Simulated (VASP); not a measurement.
PbSe2:

```xyz
3
Lattice="2.0150 1.1634 5.7137 -2.0150 1.1634 5.7137 0.0000 -2.3268 5.7137" Properties=species:S:1:pos:R:3 pbc="T T T"
Pb    0.0000    0.0000    0.0000
Se    0.0000    0.0000    4.0500
Se    0.0000    0.0000   13.0911
```

Base run:

| Item | Value |
| --- | --- |
| Program | VASP 6.6.1 |
| Functional | PBEsol |
| Potentials or basis | VASP PAW PBE potentials, release 64 (Pb_d, Se) |
| Cutoff | 500 eV |
| k mesh | 6 × 6 × 6 |
| Occupations | fermi-dirac, width 0.02 eV |
| Spin | no spin polarisation |

Its results: band gap on the k mesh zero (bands 13 and 14 overlap by 0.63 eV); pressure -0.5 GPa; largest force 0.261 eV/Å.

Problem. The run is repeated on the same cell with these changes: functional from PBEsol to LDA; potentials or basis from VASP PAW PBE potentials, release 64 (Pb_d, Se) to VASP PAW LDA potentials, release 64 (Pb_d, Se). What comes out?

Solution. Band gap on the k mesh zero (bands 13 and 14 overlap by 0.62 eV); pressure -2.0 GPa; largest force 0.204 eV/Å.

Caveats: semilocal functionals underestimate gaps, and a narrow one can read as zero; spin-orbit coupling is left out, which moves the levels of the heavy elements; the PAW data sets were made with another functional, which shifts forces and pressure a little (at least some runs).

Wall-clock times with 3 atoms in the input: LDA single point, 74 s; PBEsol single point, 88 s. They ran on one MPI rank of Intel Xeon 8481C. Launch command: `mpirun -np 1 vasp_std > vasp.out`. Each time covers all that its run computed. The hosts were shared, so the times are rough.
